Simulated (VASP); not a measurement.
# Si (Imma) in VASP: single point with PBE

Aim: the single point of Si with PBE.

All numbers are computed with VASP 6.6.1; they aren't measurements. Logs are shortened: lines on timing, memory, paths and dates and some standing lists are left out, and cuts for length are marked.

## (1) The cell of the first run

The structure is orthorhombic, space group Imma (No. 74). Conventional cell: a = 3.853 Å, b = 3.882 Å, c = 5.470 Å, α = 90.00°, β = 90.00°, γ = 90.00°. Si (site symmetry mm2) has 4 Si at 2.36 to 2.37 Å within 3.1 Å.

## (2) Single point, PBE

The input, INCAR:

```
SYSTEM = Si
  PREC = Accurate
  ENCUT = 500
  EDIFF = 1E-6
  ISMEAR = -4
  SIGMA = 0.05
  LREAL = .False.
  LASPH = .True.
  NELM = 120
  ALGO = Normal
  ISIF = 2
  LWAVE = .False.
  LCHARG = .False.
  GGA = PE
  NBANDS = 11
  GGA_COMPAT = .False.
```

The input, KPOINTS:

```
regular mesh
0
Gamma
  8 8 8
  0 0 0
```

The input, POSCAR:

```
Si
1.0
    0.0000000000      2.7451369966      2.7451369966
    2.7348811921      0.0102558045      2.7348811921
    2.7348811921      2.7348811921      0.0102558045
Si
2
Direct
    0.5000000000      0.5000000000      0.5000000000
    0.7500000000      0.7500000000      0.7500000000
```

Potentials or basis: VASP PAW PBE potentials, release 64 (Si).

Command:

```bash
cat potpaw_PBE.64/Si/POTCAR > POTCAR
mpirun -np 1 vasp_std > vasp.out
```

OUTCAR:

```text
SYSTEM = Si
   PREC = Accurate
   ENCUT = 500
   EDIFF = 1E-6
   ISMEAR = -4
   LREAL = .False.
   LASPH = .True.
   NELM = 120
   ISIF = 2
   GGA = PE

 ion  position               nearest neighbor table
   1  0.500  0.500  0.500-   2 2.36   2 2.36   2 2.37   2 2.37
   2  0.750  0.750  0.750-   1 2.36   1 2.36   1 2.37   1 2.37

  LATTYP: Found a body centered orthorhombic cell.
 ALAT       =     3.8532021755
 B/A-ratio  =     1.0075282309
 C/A-ratio  =     1.4195368255

  Lattice vectors:

 A1 = (  -2.7348811921,   2.7348811921,   0.0102558045)
 A2 = (  -2.7348811921,  -2.7348811921,  -0.0102558045)
 A3 = (   2.7348811921,   0.0102558045,   2.7348811921)

Analysis of symmetry for initial positions (statically):
=====================================================================
 Subroutine PRICEL returns:
 Original cell was already a primitive cell.

 Routine SETGRP: Setting up the symmetry group for a
 body centered orthorhombic supercell.

 Subroutine GETGRP returns: Found  8 space group operations
 (whereof  4 operations were pure point group operations)
 out of a pool of  8 trial point group operations.

The static configuration has the point symmetry C_2v.
 The point group associated with its full space group is D_2h.

Analysis of symmetry for dynamics (positions and initial velocities):
=====================================================================
 Subroutine PRICEL returns:
 Original cell was already a primitive cell.

 Routine SETGRP: Setting up the symmetry group for a
 body centered orthorhombic supercell.

 Subroutine GETGRP returns: Found  8 space group operations
 (whereof  4 operations were pure point group operations)
 out of a pool of  8 trial point group operations.

The dynamic configuration has the point symmetry C_2v.
 The point group associated with its full space group is D_2h.

 Subroutine INISYM returns: Found  8 space group operations
 (whereof  4 operations are pure point group operations),
 and found     1 'primitive' translations

----------------------------------------------------------------------------------------

                                     Primitive cell

  volume of cell :      40.9109

  direct lattice vectors                    reciprocal lattice vectors
     0.000000000  2.745136997  2.745136997    -0.182823298  0.182140272  0.182140272
[... 93 lines left out ...]
   NFREE  =      0    steps in history (QN), initial steepest desc. (CG)
   ISIF   =      2    stress and relaxation
   ISYM   =      2    0-nonsym 1-usesym 2-fastsym
   POTIM  = 0.5000    time-step for ionic-motion
   TEBEG  =    0.0;   TEEND  =   0.0 temperature during run
   PSTRESS=    0.0 pullay stress
   NELECT =       8.0000    total number of electrons
   NUPDOWN=      -1.0000    fix difference up-down
   EMIN   =  10.00;   EMAX   =-10.00  energy-range for DOS
   EFERMI =   0.00;   METHOD = LEGACY
   ISMEAR =    -4;   SIGMA  =   0.05  broadening in eV -4-tet -1-fermi 0-gaus
   EFERMI_NEDOS =   21; number of points for ismear=-14 and -15
   IALGO  =     38    algorithm
   IMIX   =      4    mixing-type and parameters
     AMIX     =   0.40;   BMIX     =  1.00
     AMIX_MAG =   1.60;   BMIX_MAG =  1.00
  volume/ion in A,a.u.               =      20.46       138.04
  Fermi-wavevector in a.u.,A,eV,Ry     =   0.950222  1.795659 12.284997  0.902922
  Thomas-Fermi vector in A             =   2.078578
   LORBIT       =      0    0 simple, 1 ext, 2 COOP (PROOUT), +10 PAW based schemes
   GGA     = PE    functional components
   LHFCALC =     F    Hartree Fock is set to
   AEXX    =    0.0000 exact exchange contribution
   IVDW    =     0    specifies the selected vdW correction
   LEPSILON=     F    determine dielectric tensor
   LRPA    =     F    only Hartree local field effects (RPA)
 non-spin polarized calculation
 Fermi weights with tetrahedron method witout Bloechl corrections
  energy-cutoff  :      500.00
  volume of cell :       40.91
 maximum number of plane-waves:      1056
   NGX = 15   NGY = 15   NGZ = 15

 number of electron       8.0000000 magnetization

 Free energy of the ion-electron system (eV)
  ---------------------------------------------------
  ext. energy  EPLUGINS =         0.00000000
  ---------------------------------------------------
  free energy    TOTEN  =       -10.84535473 eV

  energy without entropy =      -10.84535473  energy(sigma->0) =      -10.84535473

 E-fermi :   5.7099     XC(G=0):  -9.3245

 val. band max:        5.6201693968   @ k =   0.0000   0.0000   0.0000
 cond. band min:       6.2615553677   @ k =   0.0000   0.3750   0.3750
 fundamental gap:      0.6413859709
 Fermi energy:         5.7098956795

 k-point     1 :       0.0000    0.0000    0.0000
  band No.  band energies     occupation
      1      -6.1995      2.00000
      2       5.6038      2.00000
      3       5.6114      2.00000
      4       5.6202      2.00000
      5       8.1121      0.00000
      6       8.1583      0.00000
      7       8.2244      0.00000
      8       8.7492      0.00000
      9      13.3203      0.00000
     10      13.3208      0.00000
     11      13.4875      0.00000
[... 309 lines left out ...]
 k-point    24 :       0.2500    0.3750   -0.0000
  band No.  band energies     occupation
      1      -4.4342      2.00000
      2       0.6888      2.00000
      3       3.0109      2.00000
      4       3.4470      2.00000
      5       6.9769      0.00000
      6       8.4951      0.00000
      7      11.4730      0.00000
      8      11.8114      0.00000
      9      15.5148      0.00000
     10      15.6317      0.00000
     11      17.1414      0.00000

 [... further k-points ...]

------------------------ aborting loop because EDIFF is reached ----------------------------------------

  FORCE on cell =-STRESS in cart. coord.  units (eV):
  Direction    XX          YY          ZZ          XY          YZ          ZX
  --------------------------------------------------------------------------------------
  -------------------------------------------------------------------------------------
  Total       -0.0110921     -0.0105257     -0.0105257      0.0000000     -0.1898721      0.0000000
  in kB       -0.4343940     -0.4122128     -0.4122128      0.0000000     -7.4358799      0.0000000
  external PRESSURE =      -0.4196065 kB  Pullay stress =       0.0000000 kB

 VOLUME and BASIS-vectors are now :
 -----------------------------------------------------------------------------
  energy-cutoff  :      500.00
  volume of cell :       40.91
      direct lattice vectors                 reciprocal lattice vectors
     0.000000000  2.745136997  2.745136997    -0.182823298  0.182140272  0.182140272
     2.734881192  0.010255805  2.734881192     0.182823298 -0.183511466  0.183511466
     2.734881192  2.734881192  0.010255805     0.182823298  0.183511466 -0.183511466

 POSITION                                       TOTAL-FORCE (eV/Angst)
 -----------------------------------------------------------------------------------
      2.73488      2.74514      2.74514         0.067289      0.000000      0.000000
      4.10232      4.11771      4.11771        -0.067289     -0.000000     -0.000000
 -----------------------------------------------------------------------------------
    total drift:                                0.000000      0.000000     -0.000000

  FREE ENERGIE OF THE ION-ELECTRON SYSTEM (eV)
  ---------------------------------------------------
  free  energy   TOTEN  =       -10.8453547273 eV

  energy  without entropy=      -10.8453547273  energy(sigma->0) =      -10.84535473
```

OSZICAR:

```text
N       E                     dE             d eps       ncg     rms          rms(c)
DAV:   1     0.744464992262E+01    0.74446E+01   -0.32609E+03  2090   0.572E+02
DAV:   2    -0.104800451906E+02   -0.17925E+02   -0.17365E+02  2853   0.840E+01
DAV:   3    -0.110099106666E+02   -0.52987E+00   -0.52881E+00  2628   0.127E+01
DAV:   4    -0.110139992219E+02   -0.40886E-02   -0.40880E-02  2482   0.143E+00
DAV:   5    -0.110140432464E+02   -0.44025E-04   -0.44024E-04  2629   0.137E-01    0.475E+00
DAV:   6    -0.108977482931E+02    0.11629E+00   -0.65275E-02  2386   0.105E+00    0.289E+00
DAV:   7    -0.108438281865E+02    0.53920E-01   -0.12789E-01  2396   0.158E+00    0.167E-01
DAV:   8    -0.108451161857E+02   -0.12880E-02   -0.57634E-03  2420   0.408E-01    0.798E-02
DAV:   9    -0.108453288790E+02   -0.21269E-03   -0.20641E-04  2642   0.870E-02    0.580E-02
DAV:  10    -0.108453538615E+02   -0.24983E-04   -0.21313E-05  2450   0.265E-02    0.501E-03
DAV:  11    -0.108453547273E+02   -0.86578E-06   -0.23140E-06  2593   0.792E-03
   1 F= -.10845355E+02 E0= -.10845355E+02  d E =0.000000E+00
```

stdout:

```text
POSCAR found type information on POSCAR Si
 POSCAR found :  1 types and       2 ions
 scaLAPACK will be used
 LDA part: xc-table for (Slater+PW92), standard interpolation
 POSCAR, INCAR and KPOINTS ok, starting setup
 FFT: planning ... GRIDC
 FFT: planning ... GRID_SOFT
 FFT: planning ... GRID
 WAVECAR not read
 entering main loop
```

It took 54 s on 1 thread of Intel Xeon 8259CL, shared host; peak memory 0.17 GiB.

What came out:

| Property | Result |
| --- | --- |
| Free energy | -10.8454 eV |
| Pressure | 0.0 GPa |
| Largest force | 0.067 eV/Å |
| Band gap on the k mesh | 0.64 eV (least direct gap 2.49 eV) |

Forces on the atoms (eV/Å):
```
Si   0.067  0.000  0.000
Si  -0.067  0.000  0.000
```

A k mesh can miss the band edges. Expect the measured gap to be larger: semilocal functionals such as PBE lack the derivative discontinuity.
